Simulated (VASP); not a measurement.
Set up this calculation in VASP 6.6.1, as the native input.

```yaml
Task: single point
Functional: LDA
Potentials_or_basis: VASP PAW LDA potentials, release 64 (C)
Cutoff: 600 eV
k_mesh: 12 × 12 × 12
Occupations: gaussian, width 0.02 eV
Spin: no spin polarisation
Dipole_correction: no
Further_INCAR_settings: ALGO = Normal; EDIFF = 1e-06; NBANDS = 11
```

The structure of C lies in POSCAR:

```
C
1.0
    0.0000000000      1.7658688032      1.7658688032
    1.7658688032      0.0000000000      1.7658688032
    1.7658688032      1.7658688032      0.0000000000
C
2
Direct
    0.0000000000      0.0000000000      0.0000000000
    0.2500000000      0.2500000000      0.2500000000
```

These files were run (other wordings do the same):

INCAR

```
  ALGO = Normal
  EDIFF = 1E-6
  ENCUT = 600
  GGA_COMPAT = F
  ISIF = 2
  ISMEAR = 0
  LASPH = T
  LCHARG = F
  LREAL = F
  LWAVE = F
  NBANDS = 11
  NELM = 120
  PREC = Accurate
  SIGMA = 0.02
```

KPOINTS

```
k-points
0
Gamma
  12 12 12
```

Potentials or basis: VASP PAW LDA potentials, release 64 (C).

Command:

```sh
$ cat potpaw_LDA.64/C/POTCAR > POTCAR
$ mpirun -np 1 vasp_std > vasp.out
```

Results of the run:

```yaml
Pressure: 0.8 GPa
Band_gap_on_the_k_mesh: 4.20 eV (least direct gap 5.63 eV)
```

Run time: 9.4 s on 1 thread of Intel Xeon 8481C, with other jobs on the host, peak memory 0.12 GiB.
